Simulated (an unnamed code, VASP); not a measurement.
**MgO in VASP and in the unnamed code**

INCAR

```
PREC = Accurate ; ENCUT = 600
EDIFF = 1E-7 ; ISMEAR = 0
SIGMA = 0.02 ; LREAL = F
LASPH = T ; NELM = 80
ALGO = Normal ; ISIF = 3
LWAVE = F ; LCHARG = F
GGA = CA ; IBRION = 2
NSW = 100 ; EDIFFG = -0.002
```

The input KPOINTS:

```
regular mesh
0
Gamma
  8 8 8
```

File POSCAR:

```
MgO
1.0
    0.0000000000      2.0816499855      2.0816499855
    2.0816499855      0.0000000000      2.0816499855
    2.0816499855      2.0816499855      0.0000000000
Mg O
1 1
Direct
    0.0000000000      0.0000000000      0.0000000000
    0.5000000000      0.5000000000      0.5000000000
```

Input for the unnamed code:

```yaml
crystal:
  lattice:
    - [0.0, 2.0816499855, 2.0816499855]
    - [2.0816499855, 0.0, 2.0816499855]
    - [2.0816499855, 2.0816499855, 0.0]
  atoms:
    - { symbol: Mg, position: [0.0, 0.0, 0.0] }
    - { symbol: O, position: [0.5, 0.5, 0.5] }
basis:
  ecutwfc: 420
kpoints:
  mp_grid: { grid: [8, 8, 8] }
hamiltonian:
  xc: lda
  pseudopotentials: { kind: paw, paw: { folder: soft_1 } }
scf:
  occupations: { method: gaussian, width: 0.02 }
output:
  forces: true
  stress: true
  eigenvalues: true
relax:
  adjacent_minimum: "off"
  f_tol: 0.002
  max_steps: 80
  cell: { stress_tol: 0.02 }
```

Alike in both runs: task relaxation of cell and atoms; functional LDA; k mesh 8 × 8 × 8; occupations gaussian, width 0.02 eV; no spin polarisation.

```csv
,VASP,unnamed code
version,VASP 6.6.1,unnamed code
potentials or method,"VASP PAW LDA potentials, release 64 (Mg, O), cutoff 600 eV","scalar-relativistic, plane waves, PAW"
valence electrons in the cell,8,16
```

The unnamed code gave:

```
gap on the k mesh at the Fermi level, each at its own relaxed structure (eV) : 5.03
relaxed volume (Å³/atom)                                                     : 9.00
relaxed cell length with the largest relative difference (Å)                 : 2.942
```

Task: What did VASP give for the same quantities?

Result: gap on the k mesh at the Fermi level, each at its own relaxed structure (eV): 5.15; relaxed volume (Å³/atom): 8.89; relaxed cell length with the largest relative difference (Å): 2.930.

LDA's correlation is that of Perdew and Zunger in VASP and of Perdew and Wang (1992) in the unnamed code. VASP's potentials hold 8 valence electrons a cell and the unnamed code's 16, so a difference there can come from the potentials and not from the codes.

Cost of the runs:

- unnamed code: 1.3 s of wall time on 3 threads of an Intel Xeon at 2.3 GHz, started by `dft run input.yaml --threads 3 --pin off --max-ram 6144MiB --backend cpu --events-out ev --progress --plain --runs-dir out`.

Each run was timed once on a host shared with other jobs, which can slow it. The unnamed code's time covers its whole relaxation, of 4 steps. The unnamed code was a development build.
